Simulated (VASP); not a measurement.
Set up this calculation in VASP 6.6.1, as the native input.

| Property | Result |
| --- | --- |
| Task | single point |
| Functional | revPBE |
| Potentials or basis | VASP PAW PBE potentials, release 64 (Ta_pv) |
| Cutoff | 500 eV |
| k mesh | 20 × 20 × 20 |
| Occupations | gaussian, width 0.1 eV |
| Spin | no spin polarisation |
| Dipole correction | no |
| Further INCAR settings | ALGO = Normal; EDIFF = 1e-06; NBANDS = 12 |

The structure of Ta lies in POSCAR:

```
Ta
1.0
    2.7462428406      0.0000000000      0.0000000000
    0.0000000000      2.7462428406      0.0000000000
    0.0000000000      0.0000000000      2.7462428406
Ta
1
Direct
    0.5000000000      0.5000000000      0.5000000000
```

This isn't the form of Ta at room conditions, which is bcc.

One way to write it, as run:

INCAR

```
ALGO = Normal
EDIFF = 1E-6
ENCUT = 500
GGA = RE
GGA_COMPAT = False
ISIF = 2
ISMEAR = 0
LASPH = True
LCHARG = False
LREAL = False
LWAVE = False
NBANDS = 12
NELM = 120
PREC = Accurate
SIGMA = 0.1
```

KPOINTS

```
k-points
0
Gamma
  20 20 20
```

Potentials or basis: VASP PAW PBE potentials, release 64 (Ta_pv).

The run is started by

```bash
$ cat potpaw_PBE.64/Ta_pv/POTCAR > POTCAR
$ mpirun -np 1 vasp_std > vasp.out
```

Results of the run:

```
Pressure               : 2.0 GPa
Band gap on the k mesh : zero (an odd number of electrons rules out a gap without spin polarisation)
```

Caveat: the PAW data sets were made with another functional, which shifts forces and pressure a little; spin-orbit coupling is left out, which moves the levels of the heavy elements.

It took 36 s on 1 thread of Intel Xeon 8481C, on a shared host, peak memory 0.17 GiB.
